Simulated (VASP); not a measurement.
# YZr2Si4O16 (a cell with a defect): single point with LDA

System: YZr2Si4O16 (a cell with a defect).

```
Zr Si O Y
1.0
     4.73400    0.00000    0.00000
     0.00000    4.73400    0.00000
     0.00000    0.00000   10.51000
Zr Si O Y
2 4 16 1
Cartesian
  0.0000 0.0000 5.2363
  2.3670 0.0000 2.5909
  0.0000 0.0000 0.0997
  0.0000 2.3670 2.6219
  2.3670 2.3670 5.1857
  2.3670 0.0000 7.8825
  1.1419 0.6579 1.0401
  1.7312 1.2172 8.7525
  1.1479 1.6505 5.9962
  0.7379 1.1609 3.4892
  1.1713 4.0825 6.9680
  0.6132 3.6498 9.5773
  1.2235 3.0946 1.8299
  1.6279 3.6098 4.3926
  3.5861 3.0835 5.9962
  3.9961 3.5731 3.4892
  3.5921 4.0761 1.0401
  3.0028 3.5168 8.7525
  3.5105 1.6394 1.8299
  3.1061 1.1242 4.3926
  3.5627 0.6515 6.9680
  4.1208 1.0842 9.5773
  0.0000 2.3670 -2.6088
```

```
Program             : VASP 6.6.1
Task                : single point
Functional          : LDA
Potentials or basis : VASP PAW LDA potentials, release 64 (Zr_sv, Si, O, Y_sv)
Cutoff              : 520 eV
k mesh              : 2 × 2 × 1
Occupations         : gaussian, width 0.02 eV
Spin                : no spin polarisation
```

```yaml
Largest_force: 0.123 eV/Å
```

Forces in eV/Å, atoms in the order of the input:
```
Zr   0.000  0.000 -0.001
Zr   0.000  0.000  0.038
Si   0.000  0.000  0.030
Si   0.000  0.000 -0.022
Si   0.000  0.000  0.004
Si   0.000  0.000 -0.013
O    0.021  0.038  0.012
O   -0.037  0.097  0.067
O   -0.054 -0.024  0.040
O    0.024 -0.042  0.041
O   -0.058 -0.023 -0.025
O    0.039 -0.044 -0.063
O    0.068  0.012 -0.069
O    0.001  0.036 -0.027
O    0.054  0.024  0.040
O   -0.024  0.042  0.041
O   -0.021 -0.038  0.012
O    0.037 -0.097  0.067
O   -0.068 -0.012 -0.069
O   -0.001 -0.036 -0.027
O    0.058  0.023 -0.025
O   -0.039  0.044 -0.063
Y    0.000  0.000  0.012
```

Levels at points of the mesh, in eV from the Fermi level:
```csv
k point,band 71,band 72,band 73,band 74,band 75,band 76,band 77,band 78
"(0.00, 0.00, 0.00)",-0.20,-0.07,0.01,0.13,0.28,0.35,4.34,4.81
"(0.50, 0.00, 0.00)",-0.26,-0.19,-0.06,-0.05,0.02,0.02,4.34,4.57
"(0.00, 0.50, 0.00)",-0.35,-0.19,-0.10,-0.09,0.10,0.11,4.25,4.58
"(0.50, 0.50, 0.00)",-0.39,-0.32,-0.32,-0.22,-0.09,0.00,4.15,4.50
```

Run time: 3.2 min on 1 thread of Intel Xeon 8481C, with other jobs on the host, peak memory 0.3 GiB.

Caveat: the k points lie up to 0.66 Å⁻¹ apart; the cell carries a net charge on a neutralising background, which shifts energy and pressure; the cell is charged against a uniform background, so pressure and absolute levels hang on convention.
